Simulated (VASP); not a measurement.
# ScAl2 (C2/m) in VASP: single point with PBE

Aim: the single point of ScAl2 with PBE.

Everything below comes from runs of VASP 6.6.1. Logs are shortened: lines on timing, memory, paths and dates and some standing lists are left out, and cuts for length are marked.

## 1. The cell of the first run

The typed cell holds 3 atoms: a = 3.135 Å, b = 3.135 Å, c = 7.048 Å, α = 102.85°, β = 102.85°, γ = 60.00°.

## 2. Single point, PBE

INCAR reads:

```
  PREC = Accurate
  ENCUT = 520
  EDIFF = 1E-6
  ISMEAR = 0
  SIGMA = 0.1
  LREAL = False
  LASPH = True
  NELM = 100
  ALGO = Normal
  ISIF = 2
  LWAVE = False
  LCHARG = False
  GGA = PE
  NBANDS = 16
```

KPOINTS reads:

```
regular mesh
0
Gamma
  18 18 18
```

POSCAR reads:

```
ScAl2
1.0
    2.7152785348     -1.5678069712      0.0038553286
    2.7152785348      1.5678069712      0.0038553286
   -1.8194247496      0.0000000000      6.8089637296
Sc Al
1 2
Direct
    0.0000000000      0.0000000000      0.0000000000
    0.7812551833      0.7812551833      0.3442191843
    0.2187448167      0.2187448167      0.6557808157
```

Potentials or basis: VASP PAW PBE potentials, release 64 (Sc_sv, Al).

On the command line:

```
cat potpaw_PBE.64/Sc_sv/POTCAR potpaw_PBE.64/Al/POTCAR > POTCAR
mpirun -np 1 vasp_std > vasp.out
```

OUTCAR:

```text
PREC = Accurate
   ENCUT = 520
   EDIFF = 1E-6
   ISMEAR = 0
   LREAL = False
   LASPH = True
   NELM = 100
   ISIF = 2
   GGA = PE

 ion  position               nearest neighbor table
   1  0.000  0.000  0.000-   2 2.96   2 2.96   3 2.96   3 2.96   2 2.96   3 2.96
   2  0.781  0.781  0.344-   3 2.79   3 2.79   3 2.79   1 2.96   1 2.96   1 2.96
   3  0.219  0.219  0.656-   2 2.79   2 2.79   2 2.79   1 2.96   1 2.96   1 2.96

  LATTYP: Found a base centered monoclinic cell.
 ALAT       =     5.4305625436
 B/A-ratio  =     0.5774013129
 C/A-ratio  =     1.2978134976
 COS(beta)  =    -0.2567808941

  Lattice vectors:

 A1 = (   2.7152785348,  -1.5678069712,   0.0038553286)
 A2 = (   2.7152785348,   1.5678069712,   0.0038553286)
 A3 = (  -1.8194247496,   0.0000000000,   6.8089637296)

Analysis of symmetry for initial positions (statically):
=====================================================================
 Subroutine PRICEL returns:
 Original cell was already a primitive cell.

 Routine SETGRP: Setting up the symmetry group for a
 base centered monoclinic supercell.

 Subroutine GETGRP returns: Found  4 space group operations
 (whereof  4 operations were pure point group operations)
 out of a pool of  4 trial point group operations.

The static configuration has the point symmetry C_2h.

Analysis of symmetry for dynamics (positions and initial velocities):
=====================================================================
 Subroutine PRICEL returns:
 Original cell was already a primitive cell.

 Routine SETGRP: Setting up the symmetry group for a
 base centered monoclinic supercell.

 Subroutine GETGRP returns: Found  4 space group operations
 (whereof  4 operations were pure point group operations)
 out of a pool of  4 trial point group operations.

The dynamic configuration has the point symmetry C_2h.

 Subroutine INISYM returns: Found  4 space group operations
 (whereof  4 operations are pure point group operations),
 and found     1 'primitive' translations

----------------------------------------------------------------------------------------

                                     Primitive cell

  volume of cell :      57.9940

  direct lattice vectors                    reciprocal lattice vectors
     2.715278535 -1.567806971  0.003855329     0.184073333 -0.318916811  0.049186277
     2.715278535  1.567806971  0.003855329     0.184073333  0.318916811  0.049186277
    -1.819424750  0.000000000  6.808963730    -0.000208450  0.000000000  0.146809527

  length of vectors
     3.135406048  3.135406048  7.047857369     0.371497260  0.371497260  0.146809675

  position of ions in fractional coordinates (direct lattice)
     0.000000000  0.000000000  0.000000000
     0.781255183  0.781255183  0.344219184
     0.218744817  0.218744817  0.655780816

  ion indices of the primitive-cell ions
   primitive index   ion index
                 1           1
                 2           2
                 3           3

----------------------------------------------------------------------------------------

 KPOINTS: regular mesh

Automatic generation of k-mesh.
 Grid dimensions read from file:
 generate k-points for:   18   18   18

 Generating k-lattice:

  Cartesian coordinates                     Fractional coordinates (reciprocal lattice)
     0.010226296 -0.017717601  0.002732571     0.055555556 -0.000000000  0.000000000
     0.010226296  0.017717601  0.002732571    -0.000000000  0.055555556  0.000000000
    -0.000011581  0.000000000  0.008156085     0.000000000  0.000000000  0.055555556

  Length of vectors
     0.020638737  0.020638737  0.008156093

  Shift w.r.t. Gamma in fractional coordinates (k-lattice)
     0.000000000  0.000000000  0.000000000

 Subroutine IBZKPT returns following result:
 ===========================================

 Found   1550 irreducible k-points:

 Following reciprocal coordinates:
            Coordinates               Weight
  0.000000  0.000000  0.000000      1.000000
  0.055556 -0.000000  0.000000      4.000000
  0.111111 -0.000000  0.000000      4.000000
  0.166667  0.000000  0.000000      4.000000
  0.222222  0.000000  0.000000      4.000000
  0.277778  0.000000  0.000000      4.000000
[... 16 lines left out ...]
 -0.277778  0.055556  0.000000      4.000000
 -0.222222  0.055556  0.000000      4.000000
 [... further k-points ...]
   k-points           NKPTS =   1550   k-points in BZ     NKDIM =   1550   number of bands    NBANDS=     16
   number of dos      NEDOS =    301   number of ions     NIONS =      3
   total plane-waves  NPLWV =  31104
   dimension x,y,z NGX =    24 NGY =   24 NGZ =   54
   dimension x,y,z NGXF=    48 NGYF=   48 NGZF=  108
   ions per type =               1   2
   NGX,Y,Z   is equivalent  to a cutoff of  12.73, 12.73, 12.74 a.u.
   NGXF,Y,Z  is equivalent  to a cutoff of  25.45, 25.45, 25.48 a.u.
 SYSTEM =  unknown system
   PREC   = accura    normal or accurate (medium, high low for compatibility)
   ISTART =      0    job   : 0-new  1-cont  2-samecut
   ICHARG =      2    charge: 1-file 2-atom 10-const
   ISPIN  =      1    spin polarized calculation?
   LNONCOLLINEAR =      F non collinear calculations
   LSORBIT =      F    spin-orbit coupling
   LASPH  =      T    aspherical Exc in radial PAW
   ENCUT  =  520.0 eV  38.22 Ry    6.18 a.u.   5.83  5.83 13.10*2*pi/ulx,y,z
   NELM   =    100;   NELMIN=  2; NELMDL= -5     # of ELM steps
   EDIFF  = 0.1E-05   stopping-criterion for ELM
   LREAL  =      F    real-space projection
   EDIFFG = 0.1E-04   stopping-criterion for IOM
   NSW    =      0    number of steps for IOM
   IBRION =     -1    ionic relax: 0-MD 1-quasi-New 2-CG
   NFREE  =      0    steps in history (QN), initial steepest desc. (CG)
   ISIF   =      2    stress and relaxation
   ISYM   =      2    0-nonsym 1-usesym 2-fastsym
   POTIM  = 0.5000    time-step for ionic-motion
   TEBEG  =    0.0;   TEEND  =   0.0 temperature during run
   PSTRESS=    0.0 pullay stress
   NELECT =      17.0000    total number of electrons
   NUPDOWN=      -1.0000    fix difference up-down
   EMIN   =  10.00;   EMAX   =-10.00  energy-range for DOS
   EFERMI =   0.00;   METHOD = LEGACY
   ISMEAR =     0;   SIGMA  =   0.10  broadening in eV -4-tet -1-fermi 0-gaus
   EFERMI_NEDOS =   21; number of points for ismear=-14 and -15
   IALGO  =     38    algorithm
   IMIX   =      4    mixing-type and parameters
     AMIX     =   0.40;   BMIX     =  1.00
     AMIX_MAG =   1.60;   BMIX_MAG =  1.00
  volume/ion in A,a.u.               =      19.33       130.45
  Fermi-wavevector in a.u.,A,eV,Ry     =   1.087502  2.055082 16.091086  1.182661
  Thomas-Fermi vector in A             =   2.223663
   LORBIT       =      0    0 simple, 1 ext, 2 COOP (PROOUT), +10 PAW based schemes
   GGA     = PE    functional components
   LHFCALC =     F    Hartree Fock is set to
   AEXX    =    0.0000 exact exchange contribution
   IVDW    =     0    specifies the selected vdW correction
   LEPSILON=     F    determine dielectric tensor
   LRPA    =     F    only Hartree local field effects (RPA)
 non-spin polarized calculation
 Gauss-broadening in eV      SIGMA  =   0.10
  energy-cutoff  :      520.00
  volume of cell :       57.99
 maximum number of plane-waves:      1582
   NGX = 11   NGY = 11   NGZ = 27

 number of electron      17.0000003 magnetization

 Free energy of the ion-electron system (eV)
  ---------------------------------------------------
  ext. energy  EPLUGINS =         0.00000000
  ---------------------------------------------------
  free energy    TOTEN  =       -14.29430266 eV

  energy without entropy =      -14.28549943  energy(sigma->0) =      -14.28990104

 E-fermi :   5.9232     XC(G=0): -10.0487

 val. band max:        5.9143079320   @ k =  -0.3333  -0.3889   0.3333
 cond. band min:       5.9266953718   @ k =   0.3889   0.1667   0.5000
 fundamental gap:      0.0123874398
 Fermi energy:         5.9232442075

 k-point     1 :       0.0000    0.0000    0.0000
  band No.  band energies     occupation
      1     -43.2429      2.00000
      2     -21.9903      2.00000
      3     -21.6192      2.00000
      4     -21.6192      2.00000
      5      -3.4946      2.00000
      6       0.1103      2.00000
[... 8 lines left out ...]
     15      14.4292      0.00000
     16      14.4348      0.00000

 k-point     2 :       0.0556   -0.0000    0.0000
  band No.  band energies     occupation
      1     -43.2409      2.00000
      2     -21.9880      2.00000
      3     -21.6333      2.00000
      4     -21.6224      2.00000
      5      -3.4315      2.00000
      6       0.1546      2.00000
[... 8 lines left out ...]
     15      13.7059      0.00000
     16      13.9065      0.00000

 k-point     3 :       0.1111   -0.0000    0.0000
  band No.  band energies     occupation
      1     -43.2352      2.00000
      2     -21.9814      2.00000
      3     -21.6735      2.00000
      4     -21.6315      2.00000
      5      -3.2426      2.00000
      6       0.2894      2.00000
[... 8 lines left out ...]
     15      13.2023      0.00000
     16      13.6188      0.00000

 k-point     4 :       0.1667    0.0000    0.0000
  band No.  band energies     occupation
      1     -43.2266      2.00000
      2     -21.9712      2.00000
      3     -21.7347      2.00000
      4     -21.6454      2.00000
      5      -2.9294      2.00000
      6       0.5194      2.00000
[... 8 lines left out ...]
     15      12.5830      0.00000
     16      13.3346      0.00000
[... 324 lines left out ...]
 k-point    22 :      -0.3333    0.0556   -0.0000
  band No.  band energies     occupation
      1     -43.1884      2.00000
      2     -21.9895      2.00000
      3     -21.9266      2.00000
      4     -21.7122      2.00000
      5      -0.8577      2.00000
      6       2.1555      2.00000
[... 8 lines left out ...]
     15      10.3954      0.00000
     16      12.5093      0.00000

 k-point    23 :      -0.2778    0.0556    0.0000
  band No.  band energies     occupation
      1     -43.1981      2.00000
      2     -21.9381      2.00000
      3     -21.9250      2.00000
      4     -21.6957      2.00000
      5      -1.5808      2.00000
      6       1.5998      2.00000
[... 8 lines left out ...]
     15      10.6493      0.00000
     16      12.6135      0.00000

 k-point    24 :      -0.2222    0.0556    0.0000
  band No.  band energies     occupation
      1     -43.2092      2.00000
      2     -21.9510      2.00000
      3     -21.8511      2.00000
      4     -21.6768      2.00000
      5      -2.1917      2.00000
      6       1.1273      2.00000
[... 8 lines left out ...]
     15      11.2918      0.00000
     16      12.5736      0.00000

 [... further k-points ...]

------------------------ aborting loop because EDIFF is reached ----------------------------------------

  FORCE on cell =-STRESS in cart. coord.  units (eV):
  Direction    XX          YY          ZZ          XY          YZ          ZX
  --------------------------------------------------------------------------------------
  -------------------------------------------------------------------------------------
  Total        0.0018843      0.0042078      0.0140573      0.0000000      0.0000000     -0.0019713
  in kB        0.0520562      0.1162487      0.3883557      0.0000000      0.0000000     -0.0544611
  external PRESSURE =       0.1855535 kB  Pullay stress =       0.0000000 kB

 VOLUME and BASIS-vectors are now :
 -----------------------------------------------------------------------------
  energy-cutoff  :      520.00
  volume of cell :       57.99
      direct lattice vectors                 reciprocal lattice vectors
     2.715278535 -1.567806971  0.003855329     0.184073333 -0.318916811  0.049186277
     2.715278535  1.567806971  0.003855329     0.184073333  0.318916811  0.049186277
    -1.819424750  0.000000000  6.808963730    -0.000208450  0.000000000  0.146809527

 POSITION                                       TOTAL-FORCE (eV/Angst)
 -----------------------------------------------------------------------------------
      0.00000      0.00000      0.00000        -0.000000      0.000000      0.000000
      3.61637      0.00000      2.34980         0.002185     -0.000000      0.016436
     -0.00524      0.00000      4.46687        -0.002185     -0.000000     -0.016436
 -----------------------------------------------------------------------------------
    total drift:                                0.000000     -0.000000     -0.000000

  FREE ENERGIE OF THE ION-ELECTRON SYSTEM (eV)
  ---------------------------------------------------
  free  energy   TOTEN  =       -14.2943026583 eV

  energy  without entropy=      -14.2854994257  energy(sigma->0) =      -14.28990104
```

Run time: 7.1 min. Hardware: 1 thread of Intel Xeon 6975P-C (Granite Rapids), shared host; peak memory 1.3 GiB.

What came out:

- Free energy: -14.2943 eV
- Pressure: 0.0 GPa
- Largest force: 0.017 eV/Å
- Band gap on the k mesh: zero (an odd number of electrons rules out a gap without spin polarisation)

Forces in eV/Å, atoms in the order of the input:
```
Sc   0.000  0.000  0.000
Al   0.002  0.000  0.016
Al  -0.002  0.000 -0.016
```
